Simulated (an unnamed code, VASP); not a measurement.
Two plane-wave programs on Al2GaP3

The input POSCAR:

```
Al2GaP3
1.0
    3.8683053872      0.0000000000      0.0000000000
   -1.9341526936      3.3500507349      0.0000000000
    0.0000000000      0.0000000000      9.4738387529
Al Ga P
2 1 3
Direct
    0.0000000000      0.0000000000      0.0001897726
    0.6666666667      0.3333333333      0.6661207214
    0.3333333333      0.6666666667      0.3335090937
    0.6666666667      0.3333333333      0.9167540548
    0.3333333333      0.6666666667      0.5832435781
    0.0000000000      0.0000000000      0.2501827795
```

Contents of INCAR.step1:

```
PREC = Accurate
ENCUT = 520
ISMEAR = 0
SIGMA = 0.01
LREAL = F
LASPH = T
NELM = 100
NBANDS = 26
GGA = PE
ALGO = Normal
EDIFF = 1E-4
LWAVE = T
LCHARG = F
```

The input INCAR.step2:

```
PREC = Accurate
ENCUT = 520
EDIFF = 1E-6
ISMEAR = 0
SIGMA = 0.01
LREAL = F
LASPH = T
NELM = 100
ALGO = Normal
ISIF = 2
LWAVE = F
LCHARG = F
METAGGA = R2SCAN
LMIXTAU = T
NBANDS = 26
ISTART = 1
```

KPOINTS

```
Automatic mesh
0
Gamma
  12 12 4
```

Input for the unnamed code:

```yaml
crystal:
  lattice:
    - [3.8683053872, 0.0, 0.0]
    - [-1.9341526936, 3.3500507349, 0.0]
    - [0.0, 0.0, 9.4738387529]
  atoms:
    - { symbol: Al, position: [0.0, 0.0, 0.0001897726] }
    - { symbol: Al, position: [0.6666666667, 0.3333333333, 0.6661207214] }
    - { symbol: Ga, position: [0.3333333333, 0.6666666667, 0.3335090937] }
    - { symbol: P, position: [0.6666666667, 0.3333333333, 0.9167540548] }
    - { symbol: P, position: [0.3333333333, 0.6666666667, 0.5832435781] }
    - { symbol: P, position: [0.0, 0.0, 0.2501827795] }
kpoints:
  mp_grid: { grid: [12, 12, 4] }
  band_path:
    path:
      - [0.0, 0.0, 0.0]
      - [0.5, 0.0, 0.0]
      - [0.3333333333, 0.3333333333, 0.0]
      - [0.0, 0.0, 0.5]
      - [0.5, 0.0, 0.5]
      - [0.3333333333, 0.3333333333, 0.5]
      - [0.0, 0.5, 0.0]
    npoints: 1
hamiltonian:
  xc: r2scan
scf:
  occupations: { method: fixed }
  n_extra_bands: 5
output:
  forces: true
  stress: true
  eigenvalues: true
```

Alike in both runs: task single point; functional r2SCAN; k mesh 12 × 12 × 4; no spin polarisation.

```csv
,VASP,unnamed code
version,VASP 6.6.1,unnamed code
potentials or method,"VASP PAW PBE potentials, release 64 (Al, Ga_d, P)","plane waves, PAW"
plane-wave cutoff (eV),520,500
occupations,"gaussian, width 0.01 eV",fixed
valence electrons in the cell,34,34
```

```csv
,VASP,unnamed code,unnamed code less VASP
gap on the k mesh at the Fermi level (eV),1.88,1.88,-0.002
pressure (GPa),-0.2,0.0,+0.23
rms of the force components (eV/Å),0.008,0.001,-0.0075
```

VASP's potentials were made for PBE, not for r2SCAN. Atom by atom the forces differ by 0.008 eV/Å (rms over components).

Run times:

- unnamed code: 16 s of wall time on 4 threads of an Arm Neoverse V1, started by `dft run input.yaml --threads 4 --pin off --max-ram 6451MiB --backend cpu --events-out ev --progress --plain --runs-dir out`.

Each time is that of a single run on a host shared with other jobs, which can slow it. A run may also have computed things that aren't shown. The unnamed code was a development build. These times show the scale of the cost.
